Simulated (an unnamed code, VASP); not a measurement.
Li2S: VASP beside the unnamed code

```
Li S
1.0
     0.00000    2.88651    2.88651
     2.88651    0.00000    2.88651
     2.88651    2.88651    0.00000
Li S
2 1
Direct
  0.25000 0.25000 0.25000
  0.75000 0.75000 0.75000
  0.00000 0.00000 0.00000
```

Alike in both runs: task relaxation of cell and atoms; functional PBE; k mesh 5 × 5 × 5; occupations fermi-dirac, width 0.0115 eV; no spin polarisation.

```csv
,VASP,unnamed code
version,VASP 6.6.1,unnamed code
potentials or method,"VASP PAW PBE potentials, release 64 (Li_sv, S), cutoff 750 eV",PAW plane waves
valence electrons in the cell,12,12
```

```tsv
	VASP	unnamed code	unnamed code less VASP
gap on the k mesh at the Fermi level, each at its own relaxed structure (eV)	3.67	3.68	+0.001
relaxed volume (Å³/atom)	15.45	15.47	+0.028
relaxed cell length with the largest relative difference (Å)	4.032	4.034	+0.0024
```
